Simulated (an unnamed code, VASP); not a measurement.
# MoS2 in VASP and in the unnamed code

INCAR

```
SYSTEM = MoS2
ALGO = Normal ; EDIFF = 1E-7
ENCUT = 520 ; GGA = PE
ISIF = 2 ; ISMEAR = 0
IVDW = 12 ; LASPH = .True.
LCHARG = .False. ; LREAL = .False.
LWAVE = .False. ; NBANDS = 20
NELM = 80 ; PREC = Accurate
SIGMA = 0.15
```

Contents of KPOINTS:

```
k-points
0
Gamma
  15 15 15
  0 0 0
```

Contents of POSCAR:

```
MoS2
1.0
    1.5671157387      0.8414404650      5.9549887142
   -1.5671157387      0.8414404650      5.9549887142
    0.0000000000     -1.6828809301      5.9549887142
Mo S
1 2
Direct
    0.0000000000      0.0000000000      0.0000000000
    0.7563704478      0.7563704478      0.7563704478
    0.2436295522      0.2436295522      0.2436295522
```

Input for the unnamed code:

```yaml
crystal:
  lattice:
    - [1.5671157387, 0.841440465, 5.9549887142]
    - [-1.5671157387, 0.841440465, 5.9549887142]
    - [0.0, -1.6828809301, 5.9549887142]
  atoms:
    - { symbol: Mo, position: [0.0, 0.0, 0.0] }
    - { symbol: S, position: [0.7563704478, 0.7563704478, 0.7563704478] }
    - { symbol: S, position: [0.2436295522, 0.2436295522, 0.2436295522] }
basis:
  ecutwfc: 420
kpoints:
  mp_grid: { grid: [15, 15, 15] }
hamiltonian:
  xc: pbe
  pseudopotentials: { kind: paw, paw: { folder: soft_1 } }
  dispersion: d3bj
scf:
  occupations: { method: gaussian, width: 0.15 }
output:
  forces: true
  stress: true
  eigenvalues: true
```

Change from the starting cell: mode 7 frozen in at +0.000 Å, normal strain along y -0.0700.

Alike in both runs: task single point; functional PBE; dispersion D3(BJ); k mesh 15 × 15 × 15; occupations gaussian, width 0.15 eV; no spin polarisation.

|  | VASP | unnamed code |
| --- | --- | --- |
| version | VASP 6.6.1 | unnamed code |
| potentials or method | VASP PAW PBE potentials, release 64 (Mo_sv, S) | scalar-relativistic, plane waves, PAW |
| plane-wave cutoff (eV) | 520 | 420 |
| valence electrons in the cell | 26 | 26 |

```tsv
	VASP	unnamed code	unnamed code less VASP
gap on the k mesh at the Fermi level (eV)	none	none	-
pressure (GPa)	12.8	12.9	+0.15
traceless stress, the component that is largest in VASP (GPa)	11.96	11.94	-0.015
rms of the force components (eV/Å)	0.490	0.499	+0.0085
```

Atom by atom the forces differ by 0.009 eV/Å (rms over components). A gap of «none» marks a metal or a gap that the smearing closes.

How long it took:

|  | VASP | unnamed code |
| --- | --- | --- |
| wall time | not given | 38 s |
| run on | 1 core | 2 threads |
| processor | virtual AMD Turin | Arm Neoverse N1 |
| launch command | `mpirun -np 1 vasp_std > vasp.out` | `dft run input.yaml --threads 2 --pin off --max-ram 4096MiB --backend cpu --events-out ev --progress --plain --runs-dir out` |

Each time is that of a single run on a shared host, so it is rough. A run may also have computed things that aren't shown. The unnamed code was a development build.
